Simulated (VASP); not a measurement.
# BaGa2H2 (P-3m1) in VASP: further runs

BaGa2H2 is run at these levels: LDA; tasks: relaxation of cell and atoms, single point.

Program: VASP 6.6.1. These are calculated values, not measurements. Logs are shortened: lines on timing, memory, paths and dates and some standing lists are left out, and cuts for length are marked.

## (1) The cell of the first run

The structure is trigonal, space group P-3m1 (No. 164). The conventional cell has a = 4.529 Å, b = 4.529 Å, c = 4.899 Å, α = 90.00°, β = 90.00°, γ = 120.00°. Within 3.5 Å of Ba (site symmetry -3m) lie 6 H at 2.68 Å and 6 Ga at 3.48 Å. Within 2.2 Å of Ga (site symmetry 3m) lie 1 H at 1.69 Å. Within 2.2 Å of H (site symmetry 3m) lie 1 Ga at 1.69 Å.

## (2) Relaxation of cell and atoms, LDA, target pressure 2 GPa, at which the enthalpy is minimised

INCAR

```
PREC = Accurate
ENCUT = 600
EDIFF = 1E-7
ISMEAR = -1
SIGMA = 0.1
LREAL = F
LASPH = T
NELM = 100
ALGO = Normal
ISIF = 3
LWAVE = F
LCHARG = F
IBRION = 2
NSW = 80
EDIFFG = -0.005
PSTRESS = 20.0
```

KPOINTS

```
regular mesh
0
Gamma
  5 5 4
```

POSCAR

```
BaGa2H2
1.0
    4.5286000000      0.0000000000      0.0000000000
   -2.2643000000      3.9218800000      0.0000000000
    0.0000000000      0.0000000000      4.8991000000
Ba Ga H
1 2 2
Direct
    0.0000000000      0.0000000000      0.0000000000
    0.3333333333      0.6666666667      0.4680000000
    0.6666666667      0.3333333333      0.5320000000
    0.3333333333      0.6666666667      0.1232000000
    0.6666666667      0.3333333333      0.8768000000
```

Potentials or basis: VASP PAW LDA potentials, release 64 (Ba_sv, Ga_d, H).

Launch:

```sh
$ cat potpaw_LDA.64/Ba_sv/POTCAR potpaw_LDA.64/Ga_d/POTCAR potpaw_LDA.64/H/POTCAR > POTCAR
$ mpirun -np 1 vasp_std > vasp.out
```

OUTCAR:

```text
PREC = Accurate
   ENCUT = 600
   EDIFF = 1E-7
   ISMEAR = -1
   LREAL = F
   LASPH = T
   NELM = 100
   ISIF = 3
   IBRION = 2
   NSW = 80
   EDIFFG = -0.005
   PSTRESS = 20.0

 ion  position               nearest neighbor table
   1  0.000  0.000  0.000-   4 2.68   5 2.68   5 2.68   4 2.68   5 2.68   4 2.68   2 3.48   3 3.48
                             3 3.48   2 3.48   2 3.48   3 3.48   2 3.69   3 3.69   2 3.69   3 3.69
   2  0.333  0.667  0.468-   4 1.69   3 2.63   3 2.63   3 2.63   1 3.48   1 3.48   1 3.48   1 3.69
                             1 3.69   1 3.69
   3  0.667  0.333  0.532-   5 1.69   2 2.63   2 2.63   2 2.63   1 3.48   1 3.48   1 3.48   1 3.69
                             1 3.69   1 3.69
   4  0.333  0.667  0.123-   2 1.69   1 2.68   1 2.68   1 2.68
   5  0.667  0.333  0.877-   3 1.69   1 2.68   1 2.68   1 2.68

  LATTYP: Found a hexagonal cell.
 ALAT       =     4.5286000000
 C/A-ratio  =     1.0818133640

  Lattice vectors:

 A1 = (   4.5286000000,   0.0000000000,   0.0000000000)
 A2 = (  -2.2643000000,   3.9218800000,   0.0000000000)
 A3 = (   0.0000000000,   0.0000000000,   4.8991000000)

Analysis of symmetry for initial positions (statically):
=====================================================================
 Subroutine PRICEL returns:
 Original cell was already a primitive cell.

 Routine SETGRP: Setting up the symmetry group for a
 hexagonal supercell.

 Subroutine GETGRP returns: Found 12 space group operations
 (whereof 12 operations were pure point group operations)
 out of a pool of 24 trial point group operations.

The static configuration has the point symmetry D_3d.

Analysis of symmetry for dynamics (positions and initial velocities):
=====================================================================
 Subroutine PRICEL returns:
 Original cell was already a primitive cell.

 Routine SETGRP: Setting up the symmetry group for a
 hexagonal supercell.

 Subroutine GETGRP returns: Found 12 space group operations
 (whereof 12 operations were pure point group operations)
 out of a pool of 24 trial point group operations.

The dynamic configuration has the point symmetry D_3d.

 Subroutine INISYM returns: Found 12 space group operations
 (whereof 12 operations are pure point group operations),
 and found     1 'primitive' translations

----------------------------------------------------------------------------------------

                                     Primitive cell

  volume of cell :      87.0111

  direct lattice vectors                    reciprocal lattice vectors
     4.528600000  0.000000000  0.000000000     0.220818796  0.127489877  0.000000000
    -2.264300000  3.921880000  0.000000000     0.000000000  0.254979755  0.000000000
     0.000000000  0.000000000  4.899100000     0.000000000  0.000000000  0.204119124

  length of vectors
     4.528600000  4.528597711  4.899100000     0.254979626  0.254979755  0.204119124

  position of ions in fractional coordinates (direct lattice)
     0.000000000  0.000000000  0.000000000
     0.333333333  0.666666667  0.468000000
     0.666666667  0.333333333  0.532000000
     0.333333333  0.666666667  0.123200000
     0.666666667  0.333333333  0.876800000

  ion indices of the primitive-cell ions
   primitive index   ion index
                 1           1
                 2           2
                 3           3
                 4           4
                 5           5

----------------------------------------------------------------------------------------

 KPOINTS: regular mesh

Automatic generation of k-mesh.
 Grid dimensions read from file:
 generate k-points for:    5    5    4

 Generating k-lattice:

  Cartesian coordinates                     Fractional coordinates (reciprocal lattice)
     0.044163759  0.025497975  0.000000000     0.200000000 -0.000000000  0.000000000
     0.000000000  0.050995951  0.000000000     0.000000000  0.200000000  0.000000000
     0.000000000  0.000000000  0.051029781     0.000000000  0.000000000  0.250000000

  Length of vectors
     0.050995925  0.050995951  0.051029781

  Shift w.r.t. Gamma in fractional coordinates (k-lattice)
     0.000000000  0.000000000  0.000000000

 Subroutine IBZKPT returns following result:
 ===========================================

 Found     17 irreducible k-points:

 Following reciprocal coordinates:
            Coordinates               Weight
  0.000000  0.000000  0.000000      1.000000
  0.200000 -0.000000  0.000000      6.000000
  0.400000  0.000000  0.000000      6.000000
  0.200000  0.200000  0.000000      6.000000
  0.400000  0.200000  0.000000      6.000000
  0.000000  0.000000  0.250000      2.000000
[... 9 lines left out ...]
  0.200000  0.200000  0.500000      6.000000
  0.400000  0.200000  0.500000      6.000000
   k-points           NKPTS =     17   k-points in BZ     NKDIM =     17   number of bands    NBANDS=     23
[... 14 lines left out ...]
   LASPH  =      T    aspherical Exc in radial PAW
   ENCUT  =  600.0 eV  44.10 Ry    6.64 a.u.   9.04  9.04  9.78*2*pi/ulx,y,z
   NELM   =    100;   NELMIN=  2; NELMDL= -5     # of ELM steps
   EDIFF  = 0.1E-06   stopping-criterion for ELM
   LREAL  =      F    real-space projection
   EDIFFG = -.5E-02   stopping-criterion for IOM
   NSW    =     80    number of steps for IOM
   IBRION =      2    ionic relax: 0-MD 1-quasi-New 2-CG
   NFREE  =      1    steps in history (QN), initial steepest desc. (CG)
   ISIF   =      3    stress and relaxation
   ISYM   =      2    0-nonsym 1-usesym 2-fastsym
   POTIM  = 0.5000    time-step for ionic-motion
   TEBEG  =    0.0;   TEEND  =   0.0 temperature during run
   PSTRESS=   20.0 pullay stress
   NELECT =      38.0000    total number of electrons
   NUPDOWN=      -1.0000    fix difference up-down
   EMIN   =  10.00;   EMAX   =-10.00  energy-range for DOS
   EFERMI =   0.00;   METHOD = LEGACY
   ISMEAR =    -1;   SIGMA  =   0.10  broadening in eV -4-tet -1-fermi 0-gaus
   EFERMI_NEDOS =   21; number of points for ismear=-14 and -15
   IALGO  =     38    algorithm
   IMIX   =      4    mixing-type and parameters
     AMIX     =   0.40;   BMIX     =  1.00
     AMIX_MAG =   1.60;   BMIX_MAG =  1.00
  volume/ion in A,a.u.               =      17.40       117.44
  Fermi-wavevector in a.u.,A,eV,Ry     =   1.242066  2.347164 20.990072  1.542727
  Thomas-Fermi vector in A             =   2.376436
   LORBIT       =      0    0 simple, 1 ext, 2 COOP (PROOUT), +10 PAW based schemes
   GGA     = CA    functional components
   LHFCALC =     F    Hartree Fock is set to
   AEXX    =    0.0000 exact exchange contribution
   IVDW    =     0    specifies the selected vdW correction
   LEPSILON=     F    determine dielectric tensor
   LRPA    =     F    only Hartree local field effects (RPA)
 conjugate gradient relaxation of ions
 non-spin polarized calculation
  energy-cutoff  :      600.00
  volume of cell :       87.01
 maximum number of plane-waves:      2920
   NGX = 19   NGY = 19   NGZ = 19

--------------------------------------- Ionic step        1  -------------------------------------------

 number of electron      37.9999994 magnetization

 Free energy of the ion-electron system (eV)
  ---------------------------------------------------
  ext. energy  EPLUGINS =         0.00000000
  ---------------------------------------------------
  free energy    TOTEN  =       -18.87437081 eV

  energy without entropy =      -18.85869451  energy(sigma->0) =      -18.86653266

------------------------ aborting loop because EDIFF is reached ----------------------------------------

  FORCE on cell =-STRESS in cart. coord.  units (eV):
  Direction    XX          YY          ZZ          XY          YZ          ZX
  --------------------------------------------------------------------------------------
  -------------------------------------------------------------------------------------
  Total       -1.7730758     -1.7730734     -1.5864671      0.0000000     -0.0000000      0.0000000
  in kB      -32.6485061    -32.6484621    -29.2123894      0.0000000     -0.0000000      0.0000000
  external PRESSURE =     -51.5031192 kB  Pullay stress =      20.0000000 kB
[... 102 lines left out ...]
  FREE ENERGIE OF THE ION-ELECTRON SYSTEM (eV)
  ---------------------------------------------------
  free  energy   TOTEN  =       -18.9133684693 eV

  energy  without entropy=      -18.8989295971  energy(sigma->0) =      -18.90614903

  enthalpy is  TOTEN    =       -17.9217426647 eV   P V=        0.9916258045

[... ionic steps 4 to 12 ...]

--------------------------------------- Ionic step       13  -------------------------------------------

 number of electron      38.0000006 magnetization

------------------------ aborting loop because EDIFF is reached ----------------------------------------

  FORCE on cell =-STRESS in cart. coord.  units (eV):
  Direction    XX          YY          ZZ          XY          YZ          ZX
  --------------------------------------------------------------------------------------
  -------------------------------------------------------------------------------------
  Total        0.9490914      0.9490897      0.9658240     -0.0000000      0.0000000      0.0000000
  in kB       19.4264048     19.4263710     19.7688965     -0.0000000      0.0000000      0.0000000
  external PRESSURE =      -0.4594426 kB  Pullay stress =      20.0000000 kB
[... 67 lines left out ...]
  enthalpy is  TOTEN    =       -17.9379287629 eV   P V=        0.9769566432

--------------------------------------- Ionic step       15  -------------------------------------------

 number of electron      38.0000006 magnetization

 Free energy of the ion-electron system (eV)
  ---------------------------------------------------
  ext. energy  EPLUGINS =         0.00000000
  ---------------------------------------------------
  free energy    TOTEN  =       -18.91482682 eV

  energy without entropy =      -18.90198123  energy(sigma->0) =      -18.90840403

 E-fermi :   3.9492     XC(G=0): -10.5481

 val. band max:        3.7516450863   @ k =   0.0000   0.0000   0.2500
 cond. band min:       3.9790165463   @ k =   0.4000   0.0000   0.0000
 fundamental gap:      0.2273714600
 Fermi energy:         3.9491758891

 k-point     1 :       0.0000    0.0000    0.0000
  band No.  band energies     occupation
      1     -23.3803      2.00000
      2     -10.8885      2.00000
      3     -10.7490      2.00000
      4     -10.7490      2.00000
      5     -10.7458      2.00000
      6     -10.7458      2.00000
[... 463 lines left out ...]
  FREE ENERGIE OF THE ION-ELECTRON SYSTEM (eV)
  ---------------------------------------------------
  free  energy   TOTEN  =       -18.9148268247 eV

  energy  without entropy=      -18.9019812256  energy(sigma->0) =      -18.90840403

  enthalpy is  TOTEN    =       -17.9379358599 eV   P V=        0.9768909648

 reached required accuracy - stopping structural energy minimisation
```

It took 3.9 min on 1 thread of Intel Xeon 8481C, shared host; peak memory 0.24 GiB.

Results:

```
Free energy                                                : -18.9148 eV
Relaxed volume                                             : 15.65 Å³/atom
Relaxed cell                                               : a = 4.411 Å, b = 4.411 Å, c = 4.644 Å, α = 90.00°, β = 90.00°, γ = 120.00°
Space group after relaxing (to 0.1 Å)                      : P-3m1 (No. 164)
Energy change on relaxing (the run minimises the enthalpy) : -8.1 meV/atom
Ionic steps                                                : 15
Pressure after relaxing                                    : 2.0 GPa
Band gap on the k mesh                                     : zero (bands 19 and 20 overlap by 0.54 eV)
```

Forces in eV/Å, atoms in the order of the input:
```
Ba   0.000  0.000  0.000
Ga   0.000  0.000  0.002
Ga   0.000  0.000 -0.002
H    0.000  0.000  0.000
H    0.000  0.000  0.000
```

The path:
```csv
step,energy change (eV),largest force (eV/Å),pressure (GPa),volume (Å³)
1,0.0000,0.0395,-3.15,87.01
2,-0.0464,0.2235,1.36,80.15
3,-0.0390,0.2496,1.96,79.44
4,-0.0416,0.0705,1.97,79.08
5,-0.0409,0.0367,1.99,79.01
6,-0.0424,0.0458,1.95,78.89
7,-0.0407,0.0778,1.94,78.53
8,-0.0418,0.0712,1.95,78.61
9,-0.0414,0.0533,2.00,78.47
10,-0.0379,0.0210,2.17,78.07
11,-0.0429,0.0106,1.80,78.47
12,-0.0404,0.0061,2.02,78.26
13,-0.0407,0.0044,1.95,78.28
14,-0.0405,0.0056,2.00,78.26
15,-0.0405,0.0020,2.00,78.26
```

Final structure:
```yaml
crystal:
  lattice:
    - [4.41098, 0.00000, 0.00000]
    - [-2.20549, 3.82002, 0.00000]
    - [0.00000, 0.00000, 4.64437]
  atoms:
    - { symbol: Ba, position: [0.00000, 0.00000, 0.00000] }
    - { symbol: Ga, position: [0.33333, 0.66667, 0.46984] }
    - { symbol: Ga, position: [0.66667, 0.33333, 0.53016] }
    - { symbol: H, position: [0.33333, 0.66667, 0.10997] }
    - { symbol: H, position: [0.66667, 0.33333, 0.89003] }
```

Caveat: the cell is relaxed towards a set pressure, so the run minimises the enthalpy, not the energy; spin-orbit coupling is left out, which moves the levels of the heavy elements.

## (3) Single point, LDA

This run uses another cell than the first one, of 14.51 Å³/atom.

INCAR

```
SYSTEM = BaGa2H2
ALGO = Normal ; EDIFF = 1E-7
ENCUT = 520 ; GGA = CA
ISIF = 2 ; ISMEAR = -1
LASPH = .TRUE. ; LCHARG = .FALSE.
LREAL = .FALSE. ; LWAVE = .FALSE.
NBANDS = 27 ; NELM = 60
PREC = Accurate ; SIGMA = 0.1
```

KPOINTS

```
k-points
0
G
  5 5 4
  0 0 0
```

POSCAR

```
BaGa2H2
1.0
    4.3467822872      0.0000000000      0.0000000000
   -2.1733911436      3.7644238855      0.0000000000
    0.0000000000      0.0000000000      4.4342112939
Ba Ga H
1 2 2
Direct
    0.0000000000      0.0000000000      0.0000000000
    0.3333333333      0.6666666667      0.4701919887
    0.6666666667      0.3333333333      0.5298080113
    0.3333333333      0.6666666667      0.0942775590
    0.6666666667      0.3333333333      0.9057224410
```

Potentials or basis: VASP PAW LDA potentials, release 64 (Ba_sv, Ga_d, H).

Launch:

```sh
$ cat potpaw_LDA.64/Ba_sv/POTCAR potpaw_LDA.64/Ga_d/POTCAR potpaw_LDA.64/H/POTCAR > POTCAR
$ mpirun -np 1 vasp_std > vasp.out
```

Run time: 17 s. Hardware: 1 thread of Intel Xeon 8481C, shared host; peak memory 0.18 GiB.

It converged, with:

```yaml
Free_energy: -18.7550 eV
Pressure: 7.0 GPa
Largest_force: 0.013 eV/Å
Band_gap_on_the_k_mesh: zero (bands 19 and 20 overlap by 0.56 eV)
```

Forces in eV/Å, atoms in the order of the input:
```
Ba   0.000  0.000  0.000
Ga   0.000  0.000  0.012
Ga   0.000  0.000 -0.012
H    0.000  0.000  0.013
H    0.000  0.000 -0.013
```

Stress tensor (GPa, compression positive):
```
7.07 0.00 0.00
0.00 7.07 0.00
0.00 0.00 6.93
```

Levels at points of the mesh, in eV from the Fermi level:
```csv
k point,band 17,band 18,band 19,band 20,band 21,band 22
"(0.00, 0.00, 0.00)",-3.12,-0.74,-0.74,0.80,4.45,4.45
"(0.00, 0.00, 0.50)",-2.15,0.61,0.61,0.88,1.43,1.43
```

Caveat: the cell stands under pressure; spin-orbit coupling is left out, which moves the levels of the heavy elements.

## (4) Relaxation of cell and atoms, LDA

INCAR

```
  ALGO = Normal
  EDIFF = 1E-6
  EDIFFG = -0.005
  ENCUT = 600
  IBRION = 2
  ISIF = 3
  ISMEAR = -1
  LASPH = True
  LCHARG = False
  LREAL = False
  LWAVE = False
  NELM = 80
  NSW = 80
  PREC = Accurate
  SIGMA = 0.1
```

KPOINTS

```
k-points
0
Gamma
  5 5 4
```

POSCAR

```
BaGa2H2
1.0
    4.5286000000      0.0000000000      0.0000000000
   -2.2643000000      3.9218800000      0.0000000000
    0.0000000000      0.0000000000      4.8991000000
Ba Ga H
1 2 2
Direct
    0.0000000000      0.0000000000      0.0000000000
    0.3333333333      0.6666666667      0.4680000000
    0.6666666667      0.3333333333      0.5320000000
    0.3333333333      0.6666666667      0.1232000000
    0.6666666667      0.3333333333      0.8768000000
```

Launch:

```sh
$ cat potpaw_LDA.64/Ba_sv/POTCAR potpaw_LDA.64/Ga_d/POTCAR potpaw_LDA.64/H/POTCAR > POTCAR
$ mpirun -np 1 vasp_std > vasp.out
```

Run time: 3 min. Hardware: 1 thread of Intel Xeon 8481C, shared host; peak memory 0.24 GiB.

Results (log left out):

* Free energy: -18.9330 eV
* Relaxed volume: 16.25 Å³/atom
* Relaxed cell: a = 4.445 Å, b = 4.445 Å, c = 4.748 Å, α = 90.00°, β = 90.00°, γ = 120.00°
* Space group after relaxing (to 0.1 Å): P-3m1 (No. 164)
* Energy gained by relaxing: 11.7 meV/atom
* Ionic steps: 19
* Pressure after relaxing: 0.0 GPa
* Largest force after relaxing: 0.004 eV/Å
* Band gap on the k mesh: zero (bands 19 and 20 overlap by 0.52 eV)

Forces in eV/Å, atoms in the order of the input:
```
Ba   0.000  0.000  0.000
Ga   0.000  0.000  0.001
Ga   0.000  0.000 -0.001
H    0.000  0.000 -0.004
H    0.000  0.000  0.004
```

Stress tensor (GPa, compression positive):
```
-0.04  0.00  0.00
 0.00 -0.04  0.00
 0.00  0.00  0.04
```

The path:
| step | energy change (eV) | largest force (eV/Å) | pressure (GPa) | volume (Å³) |
| --- | --- | --- | --- | --- |
| 1 | 0.0000 | 0.0395 | -3.15 | 87.01 |
| 2 | -0.0518 | 0.1313 | -0.62 | 82.78 |
| 3 | -0.0536 | 0.1566 | 0.05 | 81.95 |
| 4 | -0.0535 | 0.1541 | -0.13 | 82.05 |
| 5 | -0.0561 | 0.0334 | -0.10 | 81.83 |
| 6 | -0.0562 | 0.0156 | -0.08 | 81.79 |
| 7 | -0.0570 | 0.0239 | -0.05 | 81.64 |
| 8 | -0.0576 | 0.0340 | 0.03 | 81.46 |
| 9 | -0.0575 | 0.0552 | 0.19 | 81.12 |
| 10 | -0.0577 | 0.0436 | 0.07 | 81.31 |
| 11 | -0.0581 | 0.0294 | -0.02 | 81.38 |
| 12 | -0.0582 | 0.0427 | -0.15 | 81.48 |
| 13 | -0.0584 | 0.0280 | -0.03 | 81.40 |
| 14 | -0.0585 | 0.0214 | -0.05 | 81.37 |
| 15 | -0.0586 | 0.0092 | 0.01 | 81.30 |
| 16 | -0.0586 | 0.0052 | -0.02 | 81.28 |
| 17 | -0.0586 | 0.0047 | 0.03 | 81.24 |
| 18 | -0.0586 | 0.0041 | -0.05 | 81.26 |
| 19 | -0.0586 | 0.0043 | -0.01 | 81.25 |

Final structure:
```yaml
crystal:
  lattice:
    - [4.44525, 0.00000, 0.00000]
    - [-2.22262, 3.84970, 0.00000]
    - [0.00000, 0.00000, 4.74797]
  atoms:
    - { symbol: Ba, position: [0.00000, 0.00000, 0.00000] }
    - { symbol: Ga, position: [0.33333, 0.66667, 0.46972] }
    - { symbol: Ga, position: [0.66667, 0.33333, 0.53028] }
    - { symbol: H, position: [0.33333, 0.66667, 0.11685] }
    - { symbol: H, position: [0.66667, 0.33333, 0.88315] }
```

Levels at points of the mesh, in eV from the Fermi level:
```
           k point  band 17  band 18  band 19  band 20  band 21  band 22
(0.00, 0.00, 0.00)    -3.20    -0.54    -0.54     0.57     3.89     4.06
(0.00, 0.00, 0.50)    -2.07     0.38     0.54     0.54     1.44     1.44
```

Caveat: spin-orbit coupling is left out, which moves the levels of the heavy elements. LDA usually gives volumes a few per cent too small.

## (5) Overview

```tsv
task	cell	cutoff (eV)	gap on the mesh (eV)	pressure (GPa)
relaxation of cell and atoms	relaxed to 2 GPa from a = 4.529, b = 4.529, c = 4.899 Å, angles 90.0, 90.0, 120.0°, 5 atoms, atomic positions A	600	none	2.0
single point	a = 4.347, b = 4.347, c = 4.434 Å, angles 90.0, 90.0, 120.0°, 5 atoms, atomic positions B	520	none	7.0
relaxation of cell and atoms	relaxed from a = 4.529, b = 4.529, c = 4.899 Å, angles 90.0, 90.0, 120.0°, 5 atoms, atomic positions A	600	none	0.0
```

Alike in all rows: level LDA; potentials or basis VASP PAW LDA potentials, release 64 (Ba_sv, Ga_d, H); no spin polarisation; k mesh 5 × 5 × 4; smearing fermi-dirac 0.1 eV.

Caveats: spin-orbit coupling is left out, which moves the levels of the heavy elements; the cell is relaxed towards a set pressure, so the run minimises the enthalpy, not the energy (at least some runs); the cell stands under pressure (at least some runs).

Total energies depend on the potentials used, so only differences within one code and one set of settings carry meaning.

The gap in the log of VASP goes by the Fermi energy; the results here count the filled bands.